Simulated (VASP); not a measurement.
Wanted: the native input for a VASP 6.6.1 run.

* Task: single point
* Functional: PBE
* Potentials or basis: VASP PAW PBE potentials, release 64 (Ge_d)
* Cutoff: 500 eV
* k mesh: 8 × 8 × 10
* Occupations: gaussian, width 0.01 eV
* Spin: no spin polarisation
* Dipole correction: no
* Further INCAR settings: ALGO = Normal; EDIFF = 1e-06; NBANDS = 51

The structure of Ge lies in POSCAR:

```
Ge
1.0
    3.0228115596     -6.3021441579      0.0000000000
    3.0228115596      6.3021441579      0.0000000000
    0.0000000000      0.0000000000      4.0643545989
Ge
6
Direct
    0.0112280294      0.4018925403      0.7500000000
    0.4018925403      0.0112280294      0.2500000000
    0.5981074597      0.9887719706      0.7500000000
    0.9887719706      0.5981074597      0.2500000000
    0.4443937011      0.5556062989      0.7500000000
    0.5556062989      0.4443937011      0.2500000000
```

The cell was generated, and may not be a known phase.

The input as run:

INCAR

```
SYSTEM = Ge
ALGO     = Normal         ! electronic algorithm
EDIFF    = 1E-6           ! SCF threshold, eV
ENCUT    = 500            ! plane-wave cutoff, eV
GGA      = PE             ! functional
GGA_COMPAT= .False.      
ISIF     = 2              ! what is computed and relaxed
ISMEAR   = 0              ! smearing method
LASPH    = .True.         ! aspherical terms in the spheres
LCHARG   = .True.         ! write CHGCAR
LELF     = .True.         ! ELF
LREAL    = .False.        ! projectors in reciprocal space
LVHAR    = .True.       
LWAVE    = .False.        ! write WAVECAR
NBANDS   = 51             ! bands
NELM     = 120            ! most SCF steps
PREC     = Accurate       ! precision mode
SIGMA    = 0.01           ! smearing width, eV
```

KPOINTS

```
k-points
0
Gamma
  8 8 10
  0 0 0
```

Potentials or basis: VASP PAW PBE potentials, release 64 (Ge_d).

Run with:

```bash
$ cat potpaw_PBE.64/Ge_d/POTCAR > POTCAR
$ mpirun -np 1 vasp_std > vasp.out
```

It gave:

The pressure is -0.1 GPa. The largest force is 0.004 eV/Å and the band gap on the k mesh is 0.05 eV.

Wall time 25 min on 1 thread of Oxide Virtual Turin-like Processor (shared host), peak memory 0.67 GiB.
